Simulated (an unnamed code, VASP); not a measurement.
# CaSn3N2 in VASP and in the unnamed code

```xyz
6
Lattice="6.3646 0.0000 0.0000 -3.1823 5.5119 0.0000 0.0000 0.0000 3.3756" Properties=species:S:1:pos:R:3 pbc="T T T"
Ca    0.0000    0.0000    1.6878
Sn   -1.5911    2.7559    0.0000
Sn    3.1823    0.0000    0.0000
Sn    1.5911    2.7559    0.0000
N     0.0000    3.6746    1.6878
N     3.1823    1.8373    1.6878
```

Change from the starting cell: species swapped into the ScB2Ir3 type (P6/mmm, No. 191).

Alike in both runs: functional PBE; k mesh 3 × 3 × 6; occupations gaussian, width 0.1 eV; no spin polarisation.

The unnamed code relaxed the structure, and its values are those at the end. VASP's run is a single point on that final structure, the one shown.

```csv
,VASP,unnamed code
version,VASP 6.6.1,unnamed code
potentials or method,"VASP PAW PBE potentials, release 64 (Ca_sv, Sn_d, N)","scalar-relativistic, plane waves, PAW"
plane-wave cutoff (eV),520,420
valence electrons in the cell,62,62
```

|  | VASP | unnamed code | unnamed code less VASP |
| --- | --- | --- | --- |
| gap on the k mesh at the Fermi level (eV) | none | none | - |
| pressure (GPa) | -0.1 | -0.1 | -0.01 |

A gap of «none» marks a metal or a gap that the smearing closes.

The k mesh is coarse, so the values compare programs but aren't converged.

How long it took:

- unnamed code: 23 s of wall time on 1 thread of an Arm Neoverse V2, started by `dft run input.yaml --threads 1 --pin off --max-ram 2560MiB --backend cpu --events-out ev --progress --plain --runs-dir out`.

Each time is that of a single run on a host shared with other jobs, which can slow it. The unnamed code's time covers its whole relaxation, of 7 steps. The unnamed code was a development build. These times show the scale of the cost.
